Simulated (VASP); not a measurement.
Wanted: the native input for a VASP 6.6.1 run.

```yaml
Task: single point
Functional: LDA
Potentials_or_basis: VASP PAW LDA potentials, release 64 (Ti_sv, O)
Cutoff: 600 eV
k_mesh: 10 × 6 × 10
Occupations: gaussian, width 0.02 eV
Spin: no spin polarisation
Dipole_correction: no
Further_INCAR_settings: ALGO = Normal; EDIFF = 1e-06; NBANDS = 46
```

The structure of TiO2 lies in POSCAR:

```
TiO2
1.0
    2.9254303365     -0.0000655059      0.0001187968
    0.0001014829      4.6379676427     -0.0247600759
    1.4624379670      0.2014944371      7.0106736677
Ti O
3 6
Direct
    0.6622010130      0.5148693960      0.6835960544
    0.3450953721      0.4858836624      0.3178122616
    0.0036324353      0.0003764046      0.0007040268
    0.5667882565      0.8104201425      0.8744319405
    0.2280320213      0.7033865449      0.5519474419
    0.9050265073      0.6980660657      0.1979601600
    0.1022833265      0.3026858599      0.8034467107
    0.7792754850      0.2973664359      0.4494593879
    0.4405165730      0.1903324981      0.1269750062
```

These files were run (other wordings do the same):

INCAR

```
SYSTEM = TiO2
PREC = Accurate
ENCUT = 600
EDIFF = 1E-6
ISMEAR = 0
SIGMA = 0.02
LREAL = .FALSE.
LASPH = .TRUE.
NELM = 120
ALGO = Normal
ISIF = 2
LWAVE = .FALSE.
LCHARG = .FALSE.
NBANDS = 46
GGA_COMPAT = .FALSE.
KPAR = 4
```

KPOINTS

```
regular mesh
0
G
  10 6 10
  0 0 0
```

Potentials or basis: VASP PAW LDA potentials, release 64 (Ti_sv, O).

Launch:

```sh
$ cat potpaw_LDA.64/Ti_sv/POTCAR potpaw_LDA.64/O/POTCAR > POTCAR
$ mpirun -np 4 vasp_std > vasp.out
```

It gave:

```yaml
Pressure: 1.0 GPa
Largest_force: 0.101 eV/Å
Band_gap_on_the_k_mesh: 2.26 eV (least direct gap 2.31 eV)
```

Wall time 5.6 min on 4 MPI ranks on Intel(R) Xeon(R) Platinum 8259CL CPU @ 2.50GHz (Skylake/Cascade Lake) (shared host), peak memory 0.69 GiB a rank.
